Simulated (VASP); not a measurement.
# Sn23O48 (a cell with a defect) in VASP: relaxation of the atoms with PBEsol

Aim: the relaxation of the atoms of Sn23O48 (a cell with a defect) with PBEsol.

Program: VASP 6.6.1. These are calculated values, not measurements. Logs are shortened: lines on timing, memory, paths and dates and some standing lists are left out, and cuts for length are marked.

## (1) The cell of the first run

The cell holds a defect, 71 atoms: a = 9.538 Å, b = 9.538 Å, c = 9.636 Å, α = 90.00°, β = 90.00°, γ = 90.00°.

## (2) Relaxation of the atoms, PBEsol

INCAR reads:

```
SYSTEM = Sn23O48
ALGO = Normal
EDIFF = 1E-6
EDIFFG = -0.03
ENCUT = 520
GGA = PS
IBRION = 2
ISIF = 2
ISMEAR = -1
ISYM = 0
LASPH = .TRUE.
LCHARG = .FALSE.
LREAL = Auto
LUSENCCL = .FALSE.
LWAVE = .FALSE.
NELECT = 614.0
NELM = 100
NSW = 100
PREC = Accurate
SIGMA = 0.05
```

KPOINTS reads:

```
Automatic mesh
0
Gamma
  1 1 1
  0.25 0.25 0.25
```

POSCAR reads:

```
Sn23O48
1.0
    9.5380920000      0.0000000000      0.0000000000
    0.0000000000      9.5380920000      0.0000000000
    0.0000000000      0.0000000000      9.6363030000
Sn O
23 48
Direct
    0.9972230000      0.9985760000      0.0001990000
    0.9999560000      0.0000260000      0.3351800000
    0.0025250000      0.9972290000      0.6689810000
    0.9992680000      0.4981490000      0.0015460000
    0.9970610000      0.5012960000      0.3312150000
    0.9955160000      0.4984370000      0.6665210000
    0.5011020000      0.9995440000      0.0015690000
    0.5057070000      0.9966530000      0.3295160000
    0.4988390000      0.9963900000      0.6684150000
    0.4996720000      0.4991370000      0.0005480000
    0.4955690000      0.4983770000      0.6667730000
    0.2479960000      0.2498470000      0.1673010000
    0.2463280000      0.2484760000      0.4963330000
    0.2492600000      0.2473650000      0.8316550000
    0.2492080000      0.7510260000      0.1701240000
    0.2475640000      0.7489030000      0.5002860000
    0.2552350000      0.7466020000      0.8356530000
    0.7513410000      0.2520690000      0.1678900000
    0.7471970000      0.2525460000      0.5006970000
    0.7463620000      0.2496300000      0.8358270000
    0.7496020000      0.7516210000      0.1680150000
    0.7507760000      0.7512130000      0.4999590000
    0.7504080000      0.7505210000      0.8350100000
    0.1533460000      0.1523190000      0.9981040000
    0.1532250000      0.1516810000      0.3331540000
    0.1504450000      0.1520310000      0.6652950000
    0.1515630000      0.6538400000      0.0013640000
    0.1537710000      0.6564120000      0.3311440000
    0.1523410000      0.6566940000      0.6664440000
    0.6505320000      0.1557980000      0.0020480000
    0.6549400000      0.1554850000      0.3316400000
    0.6514060000      0.1518250000      0.6665650000
    0.6544010000      0.6519740000      0.0006670000
    0.6532660000      0.6547520000      0.3315220000
    0.6572200000      0.6521770000      0.6653830000
    0.3496350000      0.3450920000      0.0016890000
    0.3486630000      0.3506470000      0.3315770000
    0.3496480000      0.3448350000      0.6644210000
    0.3470710000      0.8465690000      0.0026110000
    0.3477060000      0.8453890000      0.3358560000
    0.3431840000      0.8456420000      0.6689250000
    0.8495950000      0.3491050000      0.9981690000
    0.8452880000      0.3468300000      0.3335040000
    0.8472910000      0.3512030000      0.6663100000
    0.8431800000      0.8472500000      0.9985950000
    0.8489380000      0.8462770000      0.3324190000
    0.8491150000      0.8451580000      0.6649890000
    0.0988040000      0.4023610000      0.1679900000
    0.0960790000      0.3989790000      0.4980050000
    0.0980630000      0.4038040000      0.8346500000
    0.0940480000      0.9071310000      0.1657050000
    0.0984480000      0.9030220000      0.5033660000
    0.0966740000      0.9013170000      0.8370340000
    0.5959240000      0.4020680000      0.1691310000
    0.5950670000      0.4015880000      0.4996360000
    0.5939940000      0.4047460000      0.8326930000
    0.5918060000      0.9042240000      0.1673060000
    0.5969080000      0.9041840000      0.4998230000
    0.5979320000      0.9038270000      0.8333860000
    0.4055680000      0.1010740000      0.1687940000
    0.4044550000      0.0940490000      0.4995480000
    0.4008930000      0.0915080000      0.8334070000
    0.4065980000      0.5975640000      0.1709260000
    0.4029420000      0.5956210000      0.4991420000
    0.4035130000      0.5977120000      0.8304290000
    0.9016980000      0.0924800000      0.1648460000
    0.9032120000      0.0965920000      0.4995340000
    0.9013820000      0.0970290000      0.8351120000
    0.9043620000      0.5978400000      0.1646580000
    0.9002490000      0.5945170000      0.4985770000
    0.9072600000      0.5979100000      0.8326300000
```

Potentials or basis: VASP PAW PBE potentials, release 64 (Sn_d, O).

The run is started by

```bash
$ cat potpaw_PBE.64/Sn_d/POTCAR potpaw_PBE.64/O/POTCAR > POTCAR
$ mpirun -np 1 vasp_std > vasp.out
```

OUTCAR:

```text
SYSTEM = Sn23O48
   EDIFF = 1E-6
   EDIFFG = -0.03
   ENCUT = 520
   GGA = PS
   IBRION = 2
   ISIF = 2
   ISMEAR = -1
   ISYM = 0
   LASPH = .TRUE.
   LREAL = Auto
   NELECT = 614.0
   NELM = 100
   NSW = 100
   PREC = Accurate

 ion  position               nearest neighbor table
   1  0.997  0.999  0.000-  66 2.04  51 2.04  53 2.06  45 2.06  68 2.06  24 2.09   3 3.19   2 3.23
                            23 3.70  21 3.71  18 3.74  20 3.74  15 3.75  14 3.75  12 3.75
   2  1.000  0.000  0.335-  67 2.05  46 2.06  25 2.06  51 2.06  66 2.09  52 2.09   3 3.22   1 3.23
                            13 3.68  22 3.72  15 3.72  16 3.72  12 3.73  21 3.73  18 3.74
   3  0.003  0.997  0.669-  26 2.04  52 2.05  47 2.06  53 2.07  68 2.10  67 2.11   1 3.19   2 3.22
                            14 3.70  16 3.70  23 3.73  13 3.73  22 3.73  17 3.76
   4  0.999  0.498  0.002-  42 2.01  69 2.05  50 2.07  48 2.08  27 2.08  71 2.08   5 3.18   6 3.23
                            18 3.70  12 3.71  20 3.74  23 3.74  14 3.75  21 3.75
   5  0.997  0.501  0.331-  69 2.05  70 2.06  43 2.07  48 2.08  28 2.10  49 2.10   4 3.18   6 3.23
                            18 3.69  21 3.71  22 3.72  15 3.72  16 3.73  12 3.74  19 3.74  13 3.74
   6  0.996  0.498  0.667-  44 1.99  71 2.04  70 2.07  50 2.10  49 2.11  29 2.13   4 3.23   5 3.23
                            19 3.70  22 3.72  23 3.73  20 3.73  16 3.75  13 3.75  14 3.76
   7  0.501  1.000  0.002-  57 2.03  30 2.06  39 2.07  62 2.08  59 2.08  60 2.09   8 3.16   9 3.21
                            20 3.70  21 3.71  23 3.72  17 3.73  15 3.75  14 3.75  18 3.75  12 3.75
   8  0.506  0.997  0.330-  57 1.97  58 2.06  60 2.07  31 2.08  40 2.09  61 2.12   7 3.16   9 3.27
                            21 3.65  22 3.69  15 3.72  18 3.72  19 3.74
   9  0.499  0.996  0.668-  59 2.05  62 2.06  41 2.07  58 2.07  32 2.08  61 2.08   7 3.21   8 3.27
[... 5 lines left out ...]
  12  0.248  0.250  0.167-  48 2.03  25 2.06  60 2.07  36 2.08  24 2.08  37 2.09  13 3.17  14 3.23
                             4 3.71   2 3.73   5 3.74  10 3.74   1 3.75   7 3.75
  13  0.246  0.248  0.496-  25 2.03  49 2.03  26 2.08  37 2.10  38 2.11  61 2.11  12 3.17  14 3.23
                             2 3.68   3 3.73   5 3.74  11 3.75   6 3.75
  14  0.249  0.247  0.832-  24 2.06  26 2.07  62 2.07  50 2.08  38 2.09  36 2.11  13 3.23  12 3.23
                             3 3.70  11 3.71   9 3.72   7 3.75   1 3.75   4 3.75  10 3.76   6 3.76
  15  0.249  0.751  0.170-  28 2.01  40 2.06  39 2.08  27 2.09  63 2.10  51 2.10  16 3.18  17 3.22
                             2 3.72   8 3.72   5 3.72   7 3.75   1 3.75
  16  0.248  0.749  0.500-  29 2.04  52 2.05  28 2.06  40 2.07  41 2.08  64 2.08  15 3.18  17 3.23
                             3 3.70   2 3.72  11 3.73   5 3.73   9 3.73   6 3.75
  17  0.255  0.747  0.836-  65 2.00  41 2.04  39 2.07  27 2.08  29 2.09  53 2.11  15 3.22  16 3.23
                            11 3.68  10 3.68   9 3.70   7 3.73   3 3.76
  18  0.751  0.252  0.168-  43 2.04  31 2.05  54 2.06  30 2.08  66 2.09  42 2.10  20 3.20  19 3.21
                             5 3.69   4 3.70   8 3.72  10 3.73   1 3.74   2 3.74   7 3.75
  19  0.747  0.253  0.501-  55 2.03  43 2.07  31 2.07  32 2.08  44 2.08  67 2.10  18 3.21  20 3.23
                             6 3.70  11 3.72   5 3.74   8 3.74
  20  0.746  0.250  0.836-  30 2.05  56 2.07  68 2.07  42 2.08  32 2.09  44 2.13  18 3.20  19 3.23
                             7 3.70  10 3.70   6 3.73   1 3.74   4 3.74  11 3.74   9 3.74
  21  0.750  0.752  0.168-  34 2.04  46 2.05  45 2.07  33 2.08  69 2.08  57 2.09  22 3.20  23 3.21
                             8 3.65   1 3.71   5 3.71   7 3.71   2 3.73  10 3.75   4 3.75
  22  0.751  0.751  0.500-  47 2.05  35 2.06  70 2.07  58 2.07  46 2.07  34 2.08  21 3.20  23 3.23
                             8 3.69   2 3.72   6 3.72   5 3.72   9 3.73   3 3.73
  23  0.750  0.751  0.835-  45 2.03  59 2.06  33 2.07  35 2.08  71 2.09  47 2.09  21 3.21  22 3.23
                             1 3.70   9 3.72   7 3.72   3 3.73   6 3.73   4 3.74  10 3.74
  24  0.153  0.152  0.998-  14 2.06  12 2.08   1 2.09
  25  0.153  0.152  0.333-  13 2.03   2 2.06  12 2.06
  26  0.150  0.152  0.665-   3 2.04  14 2.07  13 2.08
  27  0.152  0.654  0.001-  17 2.08   4 2.08  15 2.09
  28  0.154  0.656  0.331-  15 2.01  16 2.06   5 2.10
  29  0.152  0.657  0.666-  16 2.04  17 2.09   6 2.13
  30  0.651  0.156  0.002-  20 2.05   7 2.06  18 2.08
  31  0.655  0.155  0.332-  18 2.05  19 2.07   8 2.08
  32  0.651  0.152  0.667-  19 2.08   9 2.08  20 2.09
[... 25 lines left out ...]
  58  0.597  0.904  0.500-   8 2.06  22 2.07   9 2.07
  59  0.598  0.904  0.833-   9 2.05  23 2.06   7 2.08
  60  0.406  0.101  0.169-  12 2.07   8 2.07   7 2.09
  61  0.404  0.094  0.500-   9 2.08  13 2.11   8 2.12
  62  0.401  0.092  0.833-   9 2.06  14 2.07   7 2.08
  63  0.407  0.598  0.171-  10 2.09  15 2.10
  64  0.403  0.596  0.499-  11 2.06  16 2.08
  65  0.404  0.598  0.830-  17 2.00  11 2.04  10 2.10
  66  0.902  0.092  0.165-   1 2.04   2 2.09  18 2.09
  67  0.903  0.097  0.500-   2 2.05  19 2.10   3 2.11
  68  0.901  0.097  0.835-   1 2.06  20 2.07   3 2.10
[... 220 lines left out ...]
   EDIFFG = -.3E-01   stopping-criterion for IOM
   NSW    =    100    number of steps for IOM
   IBRION =      2    ionic relax: 0-MD 1-quasi-New 2-CG
   NFREE  =      1    steps in history (QN), initial steepest desc. (CG)
   ISIF   =      2    stress and relaxation
   ISYM   =      0    0-nonsym 1-usesym 2-fastsym
   POTIM  = 0.5000    time-step for ionic-motion
   TEBEG  =    0.0;   TEEND  =   0.0 temperature during run
   PSTRESS=    0.0 pullay stress
   NELECT =     614.0000    total number of electrons
   NUPDOWN=      -1.0000    fix difference up-down
   EMIN   =  10.00;   EMAX   =-10.00  energy-range for DOS
   EFERMI =   0.00;   METHOD = LEGACY
   ISMEAR =    -1;   SIGMA  =   0.05  broadening in eV -4-tet -1-fermi 0-gaus
   EFERMI_NEDOS =   21; number of points for ismear=-14 and -15
   IALGO  =     38    algorithm
   IMIX   =      4    mixing-type and parameters
     AMIX     =   0.40;   BMIX     =  1.00
     AMIX_MAG =   1.60;   BMIX_MAG =  1.00
  volume/ion in A,a.u.               =      12.35        83.32
  Fermi-wavevector in a.u.,A,eV,Ry     =   1.453851  2.747379 28.758386  2.113682
  Thomas-Fermi vector in A             =   2.571069
   LORBIT       =      0    0 simple, 1 ext, 2 COOP (PROOUT), +10 PAW based schemes
   GGA     = PS    functional components
   LHFCALC =     F    Hartree Fock is set to
   AEXX    =    0.0000 exact exchange contribution
   IVDW    =     0    specifies the selected vdW correction
   LEPSILON=     F    determine dielectric tensor
   LRPA    =     F    only Hartree local field effects (RPA)
 conjugate gradient relaxation of ions
 non-spin polarized calculation
  energy-cutoff  :      520.00
  volume of cell :      876.66
 maximum number of plane-waves:     23594
 NGX is ok and might be reduce to    70

--------------------------------------- Ionic step        1  -------------------------------------------

 number of electron     613.9999989 magnetization

 Free energy of the ion-electron system (eV)
  ---------------------------------------------------
  ext. energy  EPLUGINS =         0.00000000
  ---------------------------------------------------
  free energy    TOTEN  =      -433.92518487 eV

  energy without entropy =     -433.92239675  energy(sigma->0) =     -433.92379081

------------------------ aborting loop because EDIFF is reached ----------------------------------------

  FORCE on cell =-STRESS in cart. coord.  units (eV):
  Direction    XX          YY          ZZ          XY          YZ          ZX
  --------------------------------------------------------------------------------------
  -------------------------------------------------------------------------------------
  Total       56.6056901     57.4242101     58.6698669      5.8741657      0.6434732     -1.2446681
  in kB      103.4515996    104.9475129    107.2240542     10.7355257      1.1760007     -2.2747342
  external PRESSURE =     105.2077222 kB  Pullay stress =       0.0000000 kB
[... 296 lines left out ...]
  FREE ENERGIE OF THE ION-ELECTRON SYSTEM (eV)
  ---------------------------------------------------
  free  energy   TOTEN  =      -436.6415924863 eV

  energy  without entropy=     -436.6415921526  energy(sigma->0) =     -436.64159232

[... ionic steps 4 to 21 ...]

--------------------------------------- Ionic step       22  -------------------------------------------

 number of electron     614.0000059 magnetization

------------------------ aborting loop because EDIFF is reached ----------------------------------------
[... 205 lines left out ...]
--------------------------------------- Ionic step       24  -------------------------------------------

 number of electron     614.0000059 magnetization

 Free energy of the ion-electron system (eV)
  ---------------------------------------------------
  ext. energy  EPLUGINS =         0.00000000
  ---------------------------------------------------
  free energy    TOTEN  =      -437.12699292 eV

  energy without entropy =     -437.12699282  energy(sigma->0) =     -437.12699287

 E-fermi :   6.6829     XC(G=0): -11.3382

 val. band max:        5.7874516377   @ k =   0.2500  -0.2500   0.2500
 cond. band min:       7.5508605581   @ k =  -0.2500  -0.2500   0.2500
 fundamental gap:      1.7634089205
 Fermi energy:         6.6828888156

 k-point     1 :       0.2500    0.2500    0.2500
  band No.  band energies     occupation
      1     -15.8146      2.00000
      2     -15.7511      2.00000
      3     -15.6664      2.00000
      4     -15.6518      2.00000
      5     -15.6191      2.00000
      6     -15.6104      2.00000
[... 1277 lines left out ...]
    318      10.3161      0.00000
    319      10.3856      0.00000
 [bands above 319 left out]

------------------------ aborting loop because EDIFF is reached ----------------------------------------

  FORCE on cell =-STRESS in cart. coord.  units (eV):
  Direction    XX          YY          ZZ          XY          YZ          ZX
  --------------------------------------------------------------------------------------
  -------------------------------------------------------------------------------------
  Total       57.4092219     57.3946007     53.7825391      1.1404393      0.0055381      0.0131382
  in kB      104.9201208    104.8933993     98.2920567      2.0842475      0.0101214      0.0240111
  external PRESSURE =     102.7018589 kB  Pullay stress =       0.0000000 kB
[... 86 lines left out ...]
  FREE ENERGIE OF THE ION-ELECTRON SYSTEM (eV)
  ---------------------------------------------------
  free  energy   TOTEN  =      -437.1269929235 eV

  energy  without entropy=     -437.1269928216  energy(sigma->0) =     -437.12699287

 reached required accuracy - stopping structural energy minimisation
```

It took 60 min on 1 × NVIDIA H100 80GB with 1 thread of AMD EPYC 7R13 (Zen 3), shared host; peak memory 2.1 GiB.

Results:

- Free energy: -437.1270 eV
- Energy gained by relaxing: 45.1 meV/atom
- Ionic steps: 24
- Largest force after relaxing: 0.025 eV/Å

Forces on the atoms (eV/Å):
```
Sn  -0.005 -0.002  0.000
Sn   0.008  0.006 -0.001
Sn  -0.009 -0.006  0.012
Sn  -0.003  0.004 -0.003
Sn  -0.003 -0.006 -0.003
Sn  -0.003  0.000  0.002
Sn  -0.005 -0.010  0.000
Sn   0.005 -0.001  0.018
Sn   0.000  0.000 -0.017
Sn  -0.010  0.008 -0.014
Sn  -0.006  0.002  0.016
Sn  -0.001  0.003 -0.010
Sn  -0.005 -0.005  0.012
Sn   0.002  0.002 -0.018
Sn   0.008  0.003  0.011
Sn   0.003 -0.001 -0.004
Sn   0.014 -0.016 -0.010
Sn  -0.008  0.015  0.013
Sn  -0.008  0.017 -0.005
Sn   0.000  0.010 -0.003
Sn  -0.003 -0.002 -0.007
Sn  -0.008  0.005  0.018
Sn   0.003 -0.003 -0.004
O    0.002  0.000 -0.004
O   -0.002 -0.004 -0.003
O    0.002  0.000  0.008
O   -0.004 -0.011  0.007
O   -0.016  0.006 -0.005
O   -0.001 -0.009 -0.003
O   -0.007  0.000  0.001
O    0.003 -0.020 -0.001
O   -0.004  0.001 -0.001
O    0.004  0.002  0.004
O   -0.001 -0.002 -0.010
O   -0.002  0.001 -0.001
O   -0.002 -0.003 -0.001
O    0.010  0.009 -0.004
O   -0.002 -0.002  0.005
O    0.010  0.011  0.008
O   -0.001  0.013  0.002
O   -0.005 -0.006  0.003
O    0.005  0.003  0.003
O    0.013  0.002 -0.005
O   -0.005 -0.002  0.000
O    0.000  0.012 -0.004
O    0.000  0.000  0.000
O    0.012  0.005  0.003
O    0.007  0.003 -0.001
O    0.005  0.002 -0.007
O    0.013  0.012  0.006
O    0.002  0.000  0.006
O    0.001 -0.003  0.000
O   -0.006  0.006  0.000
O    0.006 -0.009  0.009
O    0.019 -0.016 -0.005
O    0.006 -0.012  0.003
O   -0.003 -0.005  0.000
O   -0.002 -0.002 -0.010
O   -0.007 -0.012  0.006
O    0.005  0.014 -0.007
O    0.002  0.007 -0.001
O    0.001  0.005  0.005
O   -0.002 -0.006  0.000
O   -0.003  0.007 -0.001
O   -0.006  0.004 -0.001
O    0.004 -0.009 -0.002
O   -0.003  0.002 -0.001
O    0.000  0.000 -0.001
O   -0.010  0.000  0.000
O    0.000 -0.008 -0.005
O   -0.004 -0.006  0.001
```

The path:
```csv
step,energy change (eV),largest force (eV/Å),pressure (GPa)
1,0.0000,4.5028,10.52
2,-0.9008,3.7854,11.64
3,-2.7164,1.0900,10.18
4,-2.9569,0.8228,10.14
5,-2.9662,0.6568,10.12
6,-3.0638,0.3542,10.09
7,-3.0640,0.3811,10.09
8,-3.1174,0.2706,10.16
9,-3.1223,0.3590,10.19
10,-3.1542,0.2600,10.25
11,-3.1543,0.2781,10.26
12,-3.1749,0.1735,10.31
13,-3.1749,0.1885,10.31
14,-3.1866,0.0893,10.31
15,-3.1866,0.1053,10.31
16,-3.1919,0.1048,10.30
17,-3.1919,0.1023,10.30
18,-3.1971,0.0689,10.28
19,-3.1974,0.0817,10.27
20,-3.2004,0.0475,10.27
21,-3.2004,0.0482,10.27
22,-3.2012,0.0401,10.28
23,-3.2012,0.0345,10.28
24,-3.2018,0.0252,10.27
```

Final structure:
```xyz
71
Lattice="9.5381 0.0000 0.0000 0.0000 9.5381 0.0000 0.0000 0.0000 9.6363" Properties=species:S:1:pos:R:3 pbc="T T T"
Sn    9.5362    9.5350    0.0095
Sn    9.5358    9.5360    3.2132
Sn    9.5366    9.5363    6.4163
Sn    9.5365    4.7670    9.6350
Sn    9.5365    4.7670    3.2145
Sn    9.5364    4.7678    6.4294
Sn    4.7675    9.5368    9.6348
Sn    4.7673    9.5354    3.2131
Sn    4.7678    9.5367    6.4296
Sn    4.7673    4.7657    0.0864
Sn    4.7668    4.7668    6.3411
Sn    2.4299    2.4296    1.6482
Sn    2.4321    2.4316    4.7810
Sn    2.3736    2.3739    8.0330
Sn    2.4148    7.1176    1.6003
Sn    2.4157    7.1184    4.8261
Sn    2.4047    7.1312    8.0315
Sn    7.1198    2.4147    1.6005
Sn    7.1180    2.4150    4.8261
Sn    7.1305    2.4042    8.0314
Sn    7.1030    7.1022    1.6470
Sn    7.1038    7.1034    4.7801
Sn    7.1590    7.1592    8.0317
O     1.4619    1.4622    0.0232
O     1.4251    1.4263    3.2152
O     1.4626    1.4627    6.4048
O     1.3725    6.2869    9.6043
O     1.3980    6.2732    3.2137
O     1.3720    6.2882    6.4587
O     6.2873    1.3724    9.6053
O     6.2734    1.3980    3.2130
O     6.2870    1.3727    6.4582
O     6.2454    6.2464    9.6166
O     6.2541    6.2545    3.2144
O     6.2464    6.2458    6.4463
O     3.2870    3.2872    9.6180
O     3.2793    3.2788    3.2136
O     3.2875    3.2873    6.4480
O     3.2480    8.1612    9.6048
O     3.2598    8.1359    3.2129
O     3.2496    8.1614    6.4573
O     8.1609    3.2484    9.6052
O     8.1372    3.2592    3.2142
O     8.1613    3.2485    6.4573
O     8.0730    8.0686    0.0225
O     8.1081    8.1080    3.2130
O     8.0704    8.0720    6.4051
O     0.9160    3.8530    1.5966
O     0.9168    3.8540    4.8323
O     0.9468    3.8646    8.0317
O     0.9340    8.5993    1.5957
O     0.9344    8.5997    4.8304
O     0.9181    8.6177    8.0310
O     5.7502    3.7850    1.4821
O     5.7466    3.7841    4.9443
O     5.6824    3.8524    8.0315
O     5.6818    8.6182    1.5958
O     5.6808    8.6178    4.8316
O     5.6686    8.5866    8.0317
O     3.8518    0.9141    1.5967
O     3.8538    0.9158    4.8311
O     3.8674    0.9497    8.0319
O     3.7865    5.7503    1.4820
O     3.7828    5.7463    4.9445
O     3.8517    5.6816    8.0319
O     8.6003    0.9346    1.5957
O     8.5993    0.9336    4.8307
O     8.6175    0.9166    8.0316
O     8.6185    5.6803    1.5968
O     8.6185    5.6819    4.8315
O     8.5848    5.6670    8.0320
```

Levels at points of the mesh, in eV from the Fermi level:
```
           k point  band 304  band 305  band 306  band 307  band 308  band 309  band 310  band 311
(0.25, 0.25, 0.25)     -1.07     -1.05     -0.92     -0.90      0.87      2.22      2.41      2.49
```

Caveat: the cell carries a net charge on a neutralising background, which shifts energy and pressure; the cell is charged against a uniform background, so pressure and absolute levels hang on convention; the PAW data sets were made with another functional, which shifts forces and pressure a little; spin-orbit coupling is left out, which moves the levels of the heavy elements.
